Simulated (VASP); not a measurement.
A run of VASP 6.6.1:

INCAR

```
SYSTEM = SnTe
PREC = Accurate
ENCUT = 500
EDIFF = 1E-6
ISMEAR = 0
SIGMA = 0.01
LREAL = .FALSE.
LASPH = .TRUE.
NELM = 120
ALGO = Normal
ISIF = 2
LWAVE = .FALSE.
LCHARG = .FALSE.
GGA = PE
NBANDS = 17
GGA_COMPAT = .FALSE.
```

Contents of KPOINTS:

```
Automatic mesh
0
G
  10 10 10
  0 0 0
```

The input POSCAR:

```
SnTe
1.0
    0.0000000000      3.2054535714      3.2054535714
    3.2054535714      0.0000000000      3.2054535714
    3.2054535714      3.2054535714      0.0000000000
Sn Te
1 1
Direct
    0.0000000000      0.0000000000      0.0000000000
    0.5000000000      0.5000000000      0.5000000000
```

Potentials or basis: VASP PAW PBE potentials, release 64 (Sn_d, Te).

Command:

```console
$ cat potpaw_PBE.64/Sn_d/POTCAR potpaw_PBE.64/Te/POTCAR > POTCAR
$ mpirun -np 1 vasp_std > vasp.out
```

Hardware: 1 thread of Intel Xeon 8481C (shared host).

Question: How long does it take, and how much memory?

Answer: Wall time 52 s on 1 thread of Intel Xeon 8481C, on a shared host, peak memory 0.22 GiB. Counts: scf iterations 12, k points 47.
